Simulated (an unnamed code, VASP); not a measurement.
# Two plane-wave programs on Zn2Ga3Si3N8

INCAR

```
SYSTEM = Zn2Ga3Si3N8
ALGO = Normal ; EDIFF = 1E-6
EDIFFG = -0.04 ; ENCUT = 600
GGA = PE ; IBRION = 2
ISIF = 3 ; ISMEAR = 0
ISYM = 0 ; LASPH = .True.
LCHARG = .False. ; LREAL = Auto
LWAVE = .False. ; NELM = 100
NSW = 70 ; PREC = Accurate
SIGMA = 0.1
```

File KPOINTS:

```
k-points
0
Gamma
  3 3 3
  0 0 0
```

Contents of POSCAR:

```
Zn2Ga3Si3N8
1.0
    0.0000000000      0.0000000000     -4.9966125800
    3.0843287400      5.3422140800      0.0000000000
    3.0843287600     -5.3422140800      0.0000000000
N Si Zn Ga
8 3 2 3
Direct
    0.6138038681      0.1690298428      0.3314488820
    0.6181781368      0.1627506674      0.8226067928
    0.6301174747      0.6670168695      0.3384096424
    0.6265505259      0.6671265206      0.8377307942
    0.1181662985      0.3413136885      0.6708799546
    0.1249016408      0.3292576218      0.1599263007
    0.1248792254      0.8400239473      0.6729308152
    0.1178349583      0.8364300910      0.1717837648
    0.0021877230      0.6642764710      0.8278625782
    0.4983920066      0.3296925755      0.6569368241
    0.5022810612      0.8314307240      0.1612870985
    0.9948795961      0.6650826827      0.3310981184
    0.5029627246      0.8296964160      0.6684851136
    0.9978165249      0.1676969544      0.3387579068
    0.0077155197      0.1673125557      0.8282687717
    0.4976425572      0.3301523083      0.1636583153
```

Input for the unnamed code:

```yaml
crystal:
  lattice:
    - [0.0, 0.0, -4.99661258]
    - [3.08432874, 5.34221408, 0.0]
    - [3.08432876, -5.34221408, 0.0]
  atoms:
    - { symbol: "N", position: [0.6138038681, 0.1690298428, 0.331448882] }
    - { symbol: "N", position: [0.6181781368, 0.1627506674, 0.8226067928] }
    - { symbol: "N", position: [0.6301174747, 0.6670168695, 0.3384096424] }
    - { symbol: "N", position: [0.6265505259, 0.6671265206, 0.8377307942] }
    - { symbol: "N", position: [0.1181662985, 0.3413136885, 0.6708799546] }
    - { symbol: "N", position: [0.1249016408, 0.3292576218, 0.1599263007] }
    - { symbol: "N", position: [0.1248792254, 0.8400239473, 0.6729308152] }
    - { symbol: "N", position: [0.1178349583, 0.836430091, 0.1717837648] }
    - { symbol: Si, position: [0.002187723, 0.664276471, 0.8278625782] }
    - { symbol: Si, position: [0.4983920066, 0.3296925755, 0.6569368241] }
    - { symbol: Si, position: [0.5022810612, 0.831430724, 0.1612870985] }
    - { symbol: Zn, position: [0.9948795961, 0.6650826827, 0.3310981184] }
    - { symbol: Zn, position: [0.5029627246, 0.829696416, 0.6684851136] }
    - { symbol: Ga, position: [0.9978165249, 0.1676969544, 0.3387579068] }
    - { symbol: Ga, position: [0.0077155197, 0.1673125557, 0.8282687717] }
    - { symbol: Ga, position: [0.4976425572, 0.3301523083, 0.1636583153] }
  symmetry: { detect: false }
basis:
  ecutwfc: 420
kpoints:
  mp_grid: { grid: [3, 3, 3], shift: [0.0, 0.0, 0.0] }
hamiltonian:
  xc: pbe
scf:
  occupations: { method: gaussian, width: 0.1 }
  lower_state_search: "off"
output:
  forces: true
  stress: true
  eigenvalues: true
relax:
  adjacent_minimum: "off"
  f_tol: 0.04
  max_steps: 50
  cell: { stress_tol: 0.3 }
```

Alike in both runs: task relaxation of cell and atoms; functional PBE; k mesh 3 × 3 × 3; occupations gaussian, width 0.1 eV; no spin polarisation.

|  | VASP | unnamed code |
| --- | --- | --- |
| version | VASP 6.6.1 | unnamed code |
| potentials or method | VASP PAW PBE potentials, release 64 (N, Si, Zn, Ga_d) | scalar-relativistic, plane waves, PAW |
| plane-wave cutoff (eV) | 600 | 420 |
| valence electrons in the cell | 115 | 115 |

VASP gave:

- gap on the k mesh at the Fermi level, each at its own relaxed structure (eV): none
- relaxed volume (Å³/atom): 11.17
- relaxed length of the cell vector where the two differ most in proportion (Å): 6.363

Q: What did the unnamed code give for the same quantities?

A: gap on the k mesh at the Fermi level, each at its own relaxed structure (eV): none; relaxed volume (Å³/atom): 11.16; relaxed length of the cell vector where the two differ most in proportion (Å): 6.357.

A gap of «none» marks a metal or a gap that the smearing closes.

The k mesh is coarse, so the values compare programs but aren't converged.

Cost of the runs:

- unnamed code: 136 s of wall time on 4 threads of an Arm Neoverse N1, started by `dft run input.yaml --threads 4 --pin off --max-ram 9216MiB --backend cpu --events-out ev --progress --plain --runs-dir out`.

Each run was timed once on a host shared with other jobs, which can slow it. The unnamed code's time covers its whole relaxation, of 11 steps. The unnamed code was a development build. These times show the scale of the cost.
